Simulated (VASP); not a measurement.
# GaP (Imm2) in VASP: single point with PBE

Aim: the single point of GaP with PBE.

Everything below comes from runs of VASP 6.6.1. Logs are shortened: lines on timing, memory, paths and dates and some standing lists are left out, and cuts for length are marked.

## (1) The cell of the first run

The typed cell holds 4 atoms: a = 3.894 Å, b = 5.507 Å, c = 3.893 Å, α = 90.00°, β = 90.00°, γ = 90.00°.

## (2) Single point, PBE

Input file INCAR:

```
PREC = Accurate ; ENCUT = 500
EDIFF = 1E-6 ; ISMEAR = 0
SIGMA = 0.01 ; LREAL = F
LASPH = T ; NELM = 120
ALGO = Normal ; ISIF = 2
LWAVE = F ; LCHARG = F
GGA = PE ; NBANDS = 26
GGA_COMPAT = F
```

Input file KPOINTS:

```
Automatic mesh
0
Gamma
  4 4 4
```

Input file POSCAR:

```
GaP
1.0
    3.8937924169      0.0000000000      0.0000000000
    0.0000000000      5.5066540450      0.0000000000
    0.0000000000      0.0000000000      3.8927255756
Ga P
2 2
Direct
    0.0000000000      0.0000000000      0.0000000000
    0.5000000000      0.5000000000      0.5000000000
    0.0000000000      0.2500000000      0.5000000000
    0.5000000000      0.7500000000      0.0000000000
```

Potentials or basis: VASP PAW PBE potentials, release 64 (Ga_d, P).

Command:

```console
$ cat potpaw_PBE.64/Ga_d/POTCAR potpaw_PBE.64/P/POTCAR > POTCAR
$ mpirun -np 1 vasp_std > vasp.out
```

OUTCAR:

```text
PREC = Accurate
   ENCUT = 500
   EDIFF = 1E-6
   ISMEAR = 0
   LREAL = F
   LASPH = T
   NELM = 120
   ISIF = 2
   GGA = PE

 ion  position               nearest neighbor table
   1  0.000  0.000  0.000-   3 2.38   3 2.38   4 2.38   4 2.38
   2  0.500  0.500  0.500-   4 2.38   4 2.38   3 2.38   3 2.38
   3  0.000  0.250  0.500-   1 2.38   1 2.38   2 2.38   2 2.38
   4  0.500  0.750  0.000-   2 2.38   2 2.38   1 2.38   1 2.38

  LATTYP: Found a simple orthorhombic cell.
 ALAT       =     3.8927255756
 B/A-ratio  =     1.0002740602
 C/A-ratio  =     1.4146011421

  Lattice vectors:

 A1 = (   0.0000000000,   0.0000000000,   3.8927255756)
 A2 = (   3.8937924169,   0.0000000000,   0.0000000000)
 A3 = (   0.0000000000,   5.5066540450,   0.0000000000)

Analysis of symmetry for initial positions (statically):
=====================================================================
 Subroutine PRICEL returns following result:

  LATTYP: Found a body centered orthorhombic cell.
 ALAT       =     3.8927255756
 B/A-ratio  =     1.0002740602
 C/A-ratio  =     1.4146011421

  Lattice vectors:

 A1 = (  -1.9468962085,  -2.7533270225,  -1.9463627878)
 A2 = (   1.9468962085,  -2.7533270225,   1.9463627878)
 A3 = (  -1.9468962085,   2.7533270225,   1.9463627878)

   2 primitive cells build up your supercell.

 Routine SETGRP: Setting up the symmetry group for a
 simple orthorhombic supercell.

 Subroutine GETGRP returns: Found  4 space group operations
 (whereof  4 operations were pure point group operations)
 out of a pool of  8 trial point group operations.

The static configuration has the point symmetry C_2v.

Analysis of symmetry for dynamics (positions and initial velocities):
=====================================================================
 Subroutine PRICEL returns following result:

  LATTYP: Found a body centered orthorhombic cell.
 ALAT       =     3.8927255756
 B/A-ratio  =     1.0002740602
 C/A-ratio  =     1.4146011421

  Lattice vectors:

 A1 = (  -1.9468962085,  -2.7533270225,  -1.9463627878)
 A2 = (   1.9468962085,  -2.7533270225,   1.9463627878)
 A3 = (  -1.9468962085,   2.7533270225,   1.9463627878)

[... 95 lines left out ...]
   dimension x,y,z NGXF=    56 NGYF=   80 NGZF=   56
   ions per type =               2   2
   NGX,Y,Z   is equivalent  to a cutoff of  11.95, 12.08, 11.96 a.u.
   NGXF,Y,Z  is equivalent  to a cutoff of  23.91, 24.15, 23.92 a.u.
 SYSTEM =  unknown system
   PREC   = accura    normal or accurate (medium, high low for compatibility)
   ISTART =      0    job   : 0-new  1-cont  2-samecut
   ICHARG =      2    charge: 1-file 2-atom 10-const
   ISPIN  =      1    spin polarized calculation?
   LNONCOLLINEAR =      F non collinear calculations
   LSORBIT =      F    spin-orbit coupling
   LASPH  =      T    aspherical Exc in radial PAW
   ENCUT  =  500.0 eV  36.75 Ry    6.06 a.u.   7.10 10.04  7.10*2*pi/ulx,y,z
   NELM   =    120;   NELMIN=  2; NELMDL= -5     # of ELM steps
   EDIFF  = 0.1E-05   stopping-criterion for ELM
   LREAL  =      F    real-space projection
   EDIFFG = 0.1E-04   stopping-criterion for IOM
   NSW    =      0    number of steps for IOM
   IBRION =     -1    ionic relax: 0-MD 1-quasi-New 2-CG
   NFREE  =      0    steps in history (QN), initial steepest desc. (CG)
   ISIF   =      2    stress and relaxation
   ISYM   =      2    0-nonsym 1-usesym 2-fastsym
   POTIM  = 0.5000    time-step for ionic-motion
   TEBEG  =    0.0;   TEEND  =   0.0 temperature during run
   PSTRESS=    0.0 pullay stress
   NELECT =      36.0000    total number of electrons
   NUPDOWN=      -1.0000    fix difference up-down
   EMIN   =  10.00;   EMAX   =-10.00  energy-range for DOS
   EFERMI =   0.00;   METHOD = LEGACY
   ISMEAR =     0;   SIGMA  =   0.01  broadening in eV -4-tet -1-fermi 0-gaus
   EFERMI_NEDOS =   21; number of points for ismear=-14 and -15
   IALGO  =     38    algorithm
   IMIX   =      4    mixing-type and parameters
     AMIX     =   0.40;   BMIX     =  1.00
     AMIX_MAG =   1.60;   BMIX_MAG =  1.00
  volume/ion in A,a.u.               =      20.87       140.82
  Fermi-wavevector in a.u.,A,eV,Ry     =   1.236908  2.337418 20.816130  1.529942
  Thomas-Fermi vector in A             =   2.371497
   LORBIT       =      0    0 simple, 1 ext, 2 COOP (PROOUT), +10 PAW based schemes
   GGA     = PE    functional components
   LHFCALC =     F    Hartree Fock is set to
   AEXX    =    0.0000 exact exchange contribution
   IVDW    =     0    specifies the selected vdW correction
   LEPSILON=     F    determine dielectric tensor
   LRPA    =     F    only Hartree local field effects (RPA)
 non-spin polarized calculation
 Gauss-broadening in eV      SIGMA  =   0.01
  energy-cutoff  :      500.00
  volume of cell :       83.47
 maximum number of plane-waves:      2136
   NGX = 15   NGY = 21   NGZ = 15

 number of electron      35.9999975 magnetization

 Free energy of the ion-electron system (eV)
  ---------------------------------------------------
  ext. energy  EPLUGINS =         0.00000000
  ---------------------------------------------------
  free energy    TOTEN  =       -18.15908642 eV

  energy without entropy =      -18.15908642  energy(sigma->0) =      -18.15908642

 E-fermi :   4.4073     XC(G=0):  -9.6872

 val. band max:        4.3641090567   @ k =   0.0000   0.0000   0.0000
 cond. band min:       5.9336692899   @ k =   0.0000   0.0000   0.0000
 fundamental gap:      1.5695602332
 Fermi energy:         4.4072826072

 k-point     1 :       0.0000    0.0000    0.0000
  band No.  band energies     occupation
      1     -10.2607      2.00000
      2     -10.1589      2.00000
      3     -10.1589      2.00000
      4     -10.1553      2.00000
      5     -10.1016      2.00000
      6     -10.1002      2.00000
[... 685 lines left out ...]
     25      12.8093      0.00000
     26      12.8093      0.00000

 [... further k-points ...]
[... 5 lines left out ...]
  --------------------------------------------------------------------------------------
  -------------------------------------------------------------------------------------
  Total        0.1867049     -0.2727607      0.2106647      0.0000000      0.0000000      0.0000000
  in kB        3.5838678     -5.2357394      4.0437852      0.0000000      0.0000000      0.0000000
  external PRESSURE =       0.7973045 kB  Pullay stress =       0.0000000 kB

 VOLUME and BASIS-vectors are now :
 -----------------------------------------------------------------------------
  energy-cutoff  :      500.00
  volume of cell :       83.47
      direct lattice vectors                 reciprocal lattice vectors
     3.893792417  0.000000000  0.000000000     0.256819032  0.000000000  0.000000000
     0.000000000  5.506654045  0.000000000     0.000000000  0.181598479  0.000000000
     0.000000000  0.000000000  3.892725576     0.000000000  0.000000000  0.256889416

 POSITION                                       TOTAL-FORCE (eV/Angst)
 -----------------------------------------------------------------------------------
      0.00000      0.00000      0.00000        -0.000000     -0.001796     -0.000000
      1.94690      2.75333      1.94636         0.000000     -0.001796      0.000000
      0.00000      1.37666      1.94636        -0.000000      0.001796     -0.000000
      1.94690      4.12999      0.00000        -0.000000      0.001796     -0.000000
 -----------------------------------------------------------------------------------
    total drift:                                0.000000     -0.000019      0.000000

  FREE ENERGIE OF THE ION-ELECTRON SYSTEM (eV)
  ---------------------------------------------------
  free  energy   TOTEN  =       -18.1590864211 eV

  energy  without entropy=      -18.1590864211  energy(sigma->0) =      -18.15908642
```

OSZICAR:

```text
N       E                     dE             d eps       ncg     rms          rms(c)
DAV:   1     0.233426291104E+03    0.23343E+03   -0.16850E+04  1466   0.198E+03
DAV:   2     0.815619556872E+01   -0.22527E+03   -0.21696E+03  1540   0.421E+02
DAV:   3    -0.178372757552E+02   -0.25993E+02   -0.25728E+02  1748   0.117E+02
DAV:   4    -0.186740357344E+02   -0.83676E+00   -0.83422E+00  1622   0.214E+01
DAV:   5    -0.186981227964E+02   -0.24087E-01   -0.24066E-01  1896   0.339E+00    0.586E+00
DAV:   6    -0.182025710915E+02    0.49555E+00   -0.85207E-01  1996   0.126E+01    0.355E+00
DAV:   7    -0.181572944436E+02    0.45277E-01   -0.36989E-01  1612   0.301E+00    0.157E+00
DAV:   8    -0.181596447211E+02   -0.23503E-02   -0.65027E-02  1698   0.321E+00    0.168E-01
DAV:   9    -0.181586485041E+02    0.99622E-03   -0.10354E-02  1750   0.176E+00    0.598E-02
DAV:  10    -0.181589502174E+02   -0.30171E-03   -0.13063E-03  1656   0.283E-01    0.318E-02
DAV:  11    -0.181590855519E+02   -0.13533E-03   -0.23496E-04  1584   0.848E-02    0.250E-02
DAV:  12    -0.181590870283E+02   -0.14765E-05   -0.10770E-05  2000   0.419E-02    0.158E-02
DAV:  13    -0.181590864211E+02    0.60722E-06   -0.33706E-06  1402   0.201E-02
   1 F= -.18159086E+02 E0= -.18159086E+02  d E =-.106651E-11
```

It took 36 s on 1 thread of Intel Xeon (Emerald Rapids), shared host; peak memory 0.2 GiB.

Results:

```yaml
Free_energy: -18.1591 eV
Pressure: 0.1 GPa
Band_gap_on_the_k_mesh: 1.57 eV
```

Stress tensor (GPa, compression positive):
```
 0.36  0.00  0.00
 0.00 -0.52  0.00
 0.00  0.00  0.40
```

A k mesh can miss the band edges.
